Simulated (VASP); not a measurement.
# BeCdS4 (P-43m) in VASP: relaxation of cell and atoms with PBE

Aim: the relaxation of cell and atoms of BeCdS4 with PBE.

All numbers are computed with VASP 6.6.1; they aren't measurements. Logs are shortened: lines on timing, memory, paths and dates and some standing lists are left out, and cuts for length are marked.

### 1 The cell of the first run

It takes space group P-43m (No. 215, cubic). Conventional cell: a = 5.020 Å, b = 5.020 Å, c = 5.020 Å, α = 90.00°, β = 90.00°, γ = 90.00°. Be (site symmetry -43m) has 4 S at 1.94 Å within 2.6 Å. Within 3.2 Å of Cd (site symmetry -43m) lie 4 S at 2.40 Å. Within 2.6 Å of S (site symmetry 3m) lie 1 Be at 1.94 Å and 1 Cd at 2.40 Å.

The cell was generated, and may not be a known phase.

### 2 Relaxation of cell and atoms, PBE

INCAR

```
SYSTEM = BeCdS4
PREC     = Accurate       ! precision mode
ENCUT    = 600            ! plane-wave cutoff, eV
EDIFF    = 1E-7           ! SCF threshold, eV
ISMEAR   = 0              ! smearing method
SIGMA    = 0.2            ! smearing width, eV
LREAL    = .False.        ! projectors in reciprocal space
LASPH    = .True.         ! aspherical terms in the spheres
NELM     = 120            ! most SCF steps
ALGO     = Normal         ! electronic algorithm
ISIF     = 3              ! what is computed and relaxed
LWAVE    = .False.        ! write WAVECAR
LCHARG   = .False.        ! write CHGCAR
GGA      = PE             ! functional
IBRION   = 2              ! ionic algorithm
NSW      = 36             ! ionic steps
EDIFFG   = -0.08          ! ionic threshold
GGA_COMPAT= .False.      
NELMIN   = 4
```

KPOINTS

```
regular mesh
0
Gamma
  3 3 3
  0 0 0
```

POSCAR

```
BeCdS4
1.0
    5.0196061300      0.0000000000      0.0000000000
    0.0000000000      5.0196061300      0.0000000000
    0.0000000000      0.0000000000      5.0196061300
Be Cd S
1 1 4
Direct
    0.0000000000      0.0000000000      0.0000000000
    0.5000000000      0.5000000000      0.5000000000
    0.2235644000      0.2235644000      0.2235644000
    0.7764356000      0.7764356000      0.2235644000
    0.7764356000      0.2235644000      0.7764356000
    0.2235644000      0.7764356000      0.7764356000
```

Potentials or basis: VASP PAW PBE potentials, release 64 (Be, Cd, S).

Started as:

```console
> cat potpaw_PBE.64/Be/POTCAR potpaw_PBE.64/Cd/POTCAR potpaw_PBE.64/S/POTCAR > POTCAR
> mpirun -np 1 vasp_std > vasp.out
```

OUTCAR:

```text
SYSTEM = BeCdS4
   PREC = Accurate
   ENCUT = 600
   EDIFF = 1E-7
   ISMEAR = 0
   LREAL = .False.
   LASPH = .True.
   NELM = 120
   ISIF = 3
   GGA = PE
   IBRION = 2
   NSW = 36
   EDIFFG = -0.08
   NELMIN = 4

 ion  position               nearest neighbor table
   1  0.000  0.000  0.000-   3 1.94   4 1.94   5 1.94   6 1.94
   2  0.500  0.500  0.500-   3 2.40   4 2.40   5 2.40   6 2.40
   3  0.224  0.224  0.224-   1 1.94   2 2.40
   4  0.776  0.776  0.224-   1 1.94   2 2.40
   5  0.776  0.224  0.776-   1 1.94   2 2.40
   6  0.224  0.776  0.776-   1 1.94   2 2.40

  LATTYP: Found a simple cubic cell.
 ALAT       =     5.0196061300

  Lattice vectors:

 A1 = (   5.0196061300,   0.0000000000,   0.0000000000)
 A2 = (   0.0000000000,   5.0196061300,   0.0000000000)
 A3 = (   0.0000000000,   0.0000000000,   5.0196061300)

Analysis of symmetry for initial positions (statically):
=====================================================================
 Subroutine PRICEL returns:
 Original cell was already a primitive cell.

 Routine SETGRP: Setting up the symmetry group for a
 simple cubic supercell.

 Subroutine GETGRP returns: Found 24 space group operations
 (whereof 24 operations were pure point group operations)
 out of a pool of 48 trial point group operations.

The static configuration has the point symmetry T_d .

Analysis of symmetry for dynamics (positions and initial velocities):
=====================================================================
 Subroutine PRICEL returns:
 Original cell was already a primitive cell.

 Routine SETGRP: Setting up the symmetry group for a
 simple cubic supercell.

 Subroutine GETGRP returns: Found 24 space group operations
 (whereof 24 operations were pure point group operations)
 out of a pool of 48 trial point group operations.

The dynamic configuration has the point symmetry T_d .

 Subroutine INISYM returns: Found 24 space group operations
 (whereof 24 operations are pure point group operations),
 and found     1 'primitive' translations

----------------------------------------------------------------------------------------

                                     Primitive cell

  volume of cell :     126.4762

  direct lattice vectors                    reciprocal lattice vectors
     5.019606130  0.000000000  0.000000000     0.199218818  0.000000000  0.000000000
     0.000000000  5.019606130  0.000000000     0.000000000  0.199218818  0.000000000
     0.000000000  0.000000000  5.019606130     0.000000000  0.000000000  0.199218818

  length of vectors
     5.019606130  5.019606130  5.019606130     0.199218818  0.199218818  0.199218818

  position of ions in fractional coordinates (direct lattice)
     0.000000000  0.000000000  0.000000000
     0.500000000  0.500000000  0.500000000
     0.223564400  0.223564400  0.223564400
     0.776435600  0.776435600  0.223564400
     0.776435600  0.223564400  0.776435600
     0.223564400  0.776435600  0.776435600

  ion indices of the primitive-cell ions
   primitive index   ion index
                 1           1
                 2           2
                 3           3
                 4           4
                 5           5
                 6           6

----------------------------------------------------------------------------------------

 KPOINTS: regular mesh

Automatic generation of k-mesh.
 Grid dimensions read from file:
 generate k-points for:    3    3    3

 Generating k-lattice:

  Cartesian coordinates                     Fractional coordinates (reciprocal lattice)
     0.066406273  0.000000000  0.000000000     0.333333333  0.000000000  0.000000000
     0.000000000  0.066406273  0.000000000     0.000000000  0.333333333  0.000000000
     0.000000000  0.000000000  0.066406273     0.000000000  0.000000000  0.333333333

  Length of vectors
     0.066406273  0.066406273  0.066406273

  Shift w.r.t. Gamma in fractional coordinates (k-lattice)
     0.000000000  0.000000000  0.000000000

 Subroutine IBZKPT returns following result:
 ===========================================

 Found      4 irreducible k-points:

 Following reciprocal coordinates:
            Coordinates               Weight
  0.000000  0.000000  0.000000      1.000000
  0.333333  0.000000  0.000000      6.000000
  0.333333  0.333333  0.000000     12.000000
  0.333333  0.333333  0.333333      8.000000
   k-points           NKPTS =      4   k-points in BZ     NKDIM =      4   number of bands    NBANDS=     23
   number of dos      NEDOS =    301   number of ions     NIONS =      6
   total plane-waves  NPLWV =  64000
   dimension x,y,z NGX =    40 NGY =   40 NGZ =   40
   dimension x,y,z NGXF=    80 NGYF=   80 NGZF=   80
   ions per type =               1   1   4
   NGX,Y,Z   is equivalent  to a cutoff of  13.25, 13.25, 13.25 a.u.
   NGXF,Y,Z  is equivalent  to a cutoff of  26.50, 26.50, 26.50 a.u.
 SYSTEM =  BeCdS4
   PREC   = accura    normal or accurate (medium, high low for compatibility)
   ISTART =      0    job   : 0-new  1-cont  2-samecut
   ICHARG =      2    charge: 1-file 2-atom 10-const
   ISPIN  =      1    spin polarized calculation?
   LNONCOLLINEAR =      F non collinear calculations
   LSORBIT =      F    spin-orbit coupling
   LASPH  =      T    aspherical Exc in radial PAW
   ENCUT  =  600.0 eV  44.10 Ry    6.64 a.u.  10.03 10.03 10.03*2*pi/ulx,y,z
   NELM   =    120;   NELMIN=  4; NELMDL= -5     # of ELM steps
   EDIFF  = 0.1E-06   stopping-criterion for ELM
   LREAL  =      F    real-space projection
   EDIFFG = -.8E-01   stopping-criterion for IOM
   NSW    =     36    number of steps for IOM
   IBRION =      2    ionic relax: 0-MD 1-quasi-New 2-CG
   NFREE  =      1    steps in history (QN), initial steepest desc. (CG)
   ISIF   =      3    stress and relaxation
   ISYM   =      2    0-nonsym 1-usesym 2-fastsym
   POTIM  = 0.5000    time-step for ionic-motion
   TEBEG  =    0.0;   TEEND  =   0.0 temperature during run
   PSTRESS=    0.0 pullay stress
   NELECT =      38.0000    total number of electrons
   NUPDOWN=      -1.0000    fix difference up-down
   EMIN   =  10.00;   EMAX   =-10.00  energy-range for DOS
   EFERMI =   0.00;   METHOD = LEGACY
   ISMEAR =     0;   SIGMA  =   0.20  broadening in eV -4-tet -1-fermi 0-gaus
   EFERMI_NEDOS =   21; number of points for ismear=-14 and -15
   IALGO  =     38    algorithm
   IMIX   =      4    mixing-type and parameters
     AMIX     =   0.40;   BMIX     =  1.00
     AMIX_MAG =   1.60;   BMIX_MAG =  1.00
  volume/ion in A,a.u.               =      21.08       142.25
  Fermi-wavevector in a.u.,A,eV,Ry     =   1.096477  2.072042 16.357780  1.202263
  Thomas-Fermi vector in A             =   2.232820
   LORBIT       =      0    0 simple, 1 ext, 2 COOP (PROOUT), +10 PAW based schemes
   GGA     = PE    functional components
   LHFCALC =     F    Hartree Fock is set to
   AEXX    =    0.0000 exact exchange contribution
   IVDW    =     0    specifies the selected vdW correction
   LEPSILON=     F    determine dielectric tensor
   LRPA    =     F    only Hartree local field effects (RPA)
 conjugate gradient relaxation of ions
 non-spin polarized calculation
 Gauss-broadening in eV      SIGMA  =   0.20
  energy-cutoff  :      600.00
  volume of cell :      126.48
 maximum number of plane-waves:      4220
   NGX = 21   NGY = 21   NGZ = 21

--------------------------------------- Ionic step        1  -------------------------------------------

 number of electron      38.0000005 magnetization

 Free energy of the ion-electron system (eV)
  ---------------------------------------------------
  ext. energy  EPLUGINS =         0.00000000
  ---------------------------------------------------
  free energy    TOTEN  =       -18.54778804 eV

  energy without entropy =      -18.45532661  energy(sigma->0) =      -18.50155733

------------------------ aborting loop because EDIFF is reached ----------------------------------------

  FORCE on cell =-STRESS in cart. coord.  units (eV):
  Direction    XX          YY          ZZ          XY          YZ          ZX
  --------------------------------------------------------------------------------------
  -------------------------------------------------------------------------------------
  Total        4.3875146      4.3875146      4.3875146      0.0000000     -0.0000000     -0.0000000
  in kB       55.5802165     55.5802165     55.5802165      0.0000000     -0.0000000     -0.0000000
  external PRESSURE =      55.5802165 kB  Pullay stress =       0.0000000 kB

 VOLUME and BASIS-vectors are now :
 -----------------------------------------------------------------------------
  energy-cutoff  :      600.00
  volume of cell :      126.48
      direct lattice vectors                 reciprocal lattice vectors
     5.019606130  0.000000000  0.000000000     0.199218818  0.000000000  0.000000000
     0.000000000  5.019606130  0.000000000     0.000000000  0.199218818  0.000000000
     0.000000000  0.000000000  5.019606130     0.000000000  0.000000000  0.199218818
[... 121 lines left out ...]
 POSITION                                       TOTAL-FORCE (eV/Angst)
 -----------------------------------------------------------------------------------
      5.18260      0.00000     -0.00000        -0.000000     -0.000000      0.000000
      2.59130      2.59130      2.59130        -0.000000      0.000000      0.000000
      1.16722      1.16722      1.16722        -0.058327     -0.058327     -0.058327
      4.01538      4.01538      1.16722         0.058327      0.058327     -0.058327
      4.01538      1.16722      4.01538         0.058327     -0.058327      0.058327
      1.16722      4.01538      4.01538        -0.058327      0.058327      0.058327
 -----------------------------------------------------------------------------------
    total drift:                               -0.000000     -0.000000     -0.000000

  FREE ENERGIE OF THE ION-ELECTRON SYSTEM (eV)
  ---------------------------------------------------
  free  energy   TOTEN  =       -18.7553580283 eV

  energy  without entropy=      -18.6320293864  energy(sigma->0) =      -18.69369371

--------------------------------------- Ionic step        5  -------------------------------------------

 number of electron      38.0000002 magnetization

 Free energy of the ion-electron system (eV)
  ---------------------------------------------------
  ext. energy  EPLUGINS =         0.00000000
  ---------------------------------------------------
  free energy    TOTEN  =       -18.75647606 eV

  energy without entropy =      -18.63326603  energy(sigma->0) =      -18.69487104

 E-fermi :   1.2486     XC(G=0):  -8.8199

 val. band max:        1.1700587966   @ k =   0.3333   0.3333   0.0000
 cond. band min:       1.4337971618   @ k =   0.3333   0.3333   0.3333
 fundamental gap:      0.2637383652
 Fermi energy:         1.2485915611

 k-point     1 :       0.0000    0.0000    0.0000
  band No.  band energies     occupation
      1     -11.4313      2.00000
      2     -10.0702      2.00000
      3     -10.0702      2.00000
      4     -10.0702      2.00000
      5      -6.4454      2.00000
      6      -6.4454      2.00000
[... 15 lines left out ...]
     22       3.9874      0.00000
     23       6.0266      0.00000
[... 98 lines left out ...]
 POSITION                                       TOTAL-FORCE (eV/Angst)
 -----------------------------------------------------------------------------------
      0.00000      0.00000      0.00000         0.000000      0.000000      0.000000
      2.59283      2.59283      2.59283         0.000000      0.000000      0.000000
      1.16531      1.16531      1.16531        -0.017003     -0.017003     -0.017003
      4.02035      4.02035      1.16531         0.017003      0.017003     -0.017003
      4.02035      1.16531      4.02035         0.017003     -0.017003      0.017003
      1.16531      4.02035      4.02035        -0.017003      0.017003      0.017003
 -----------------------------------------------------------------------------------
    total drift:                                0.000000      0.000000      0.000000

  FREE ENERGIE OF THE ION-ELECTRON SYSTEM (eV)
  ---------------------------------------------------
  free  energy   TOTEN  =       -18.7564760576 eV

  energy  without entropy=      -18.6332660302  energy(sigma->0) =      -18.69487104

 reached required accuracy - stopping structural energy minimisation
```

Wall time 78 s (1 thread of Intel Xeon (Emerald Rapids), shared host); peak memory 0.25 GiB.

What came out:

| Quantity | Value |
| --- | --- |
| Free energy | -18.7565 eV |
| Relaxed volume | 23.24 Å³/atom |
| Relaxed cell | a = 5.186 Å, b = 5.186 Å, c = 5.186 Å, α = 90.00°, β = 90.00°, γ = 90.00° |
| Space group after relaxing (to 0.1 Å) | P-43m (No. 215) |
| Energy gained by relaxing | 34.8 meV/atom |
| Ionic steps | 5 |
| Pressure after relaxing | -0.1 GPa |
| Largest force after relaxing | 0.029 eV/Å |
| Band gap on the k mesh | zero (bands 19 and 20 overlap by 0.54 eV) |

Forces on the atoms (eV/Å):
```
Be   0.000  0.000  0.000
Cd   0.000  0.000  0.000
S   -0.017 -0.017 -0.017
S    0.017  0.017 -0.017
S    0.017 -0.017  0.017
S   -0.017  0.017  0.017
```

The path:
| step | energy change (eV) | largest force (eV/Å) | pressure (GPa) | volume (Å³) |
| --- | --- | --- | --- | --- |
| 1 | 0.0000 | 0.3229 | 5.56 | 126.48 |
| 2 | -0.2056 | 0.1303 | -0.38 | 140.34 |
| 3 | -0.2076 | 0.0941 | 0.08 | 138.94 |
| 4 | -0.2076 | 0.1010 | -0.01 | 139.20 |
| 5 | -0.2087 | 0.0294 | -0.06 | 139.45 |

Final structure:
```yaml
crystal:
  lattice:
    - [5.18566, 0.00000, 0.00000]
    - [0.00000, 5.18566, 0.00000]
    - [0.00000, 0.00000, 5.18566]
  atoms:
    - { symbol: Be, position: [0.00000, 0.00000, 0.00000] }
    - { symbol: Cd, position: [0.50000, 0.50000, 0.50000] }
    - { symbol: S, position: [0.22472, 0.22472, 0.22472] }
    - { symbol: S, position: [0.77528, 0.77528, 0.22472] }
    - { symbol: S, position: [0.77528, 0.22472, 0.77528] }
    - { symbol: S, position: [0.22472, 0.77528, 0.77528] }
```

Levels at points of the mesh, in eV from the Fermi level:
| k point | band 14 | band 15 | band 16 | band 17 | band 18 | band 19 | band 20 | band 21 | band 22 | band 23 |
| --- | --- | --- | --- | --- | --- | --- | --- | --- | --- | --- |
| (0.00, 0.00, 0.00) | -2.32 | -2.32 | -0.37 | -0.37 | -0.37 | 0.46 | 0.46 | 0.46 | 2.74 | 4.78 |

Caveat: the k points lie up to 0.40 Å⁻¹ apart in the final cell, too coarse for converged energies and pressures of a metal; semilocal functionals underestimate gaps, and a narrow one can read as zero.

The gap in the log of VASP goes by the Fermi energy; the results here count the filled bands.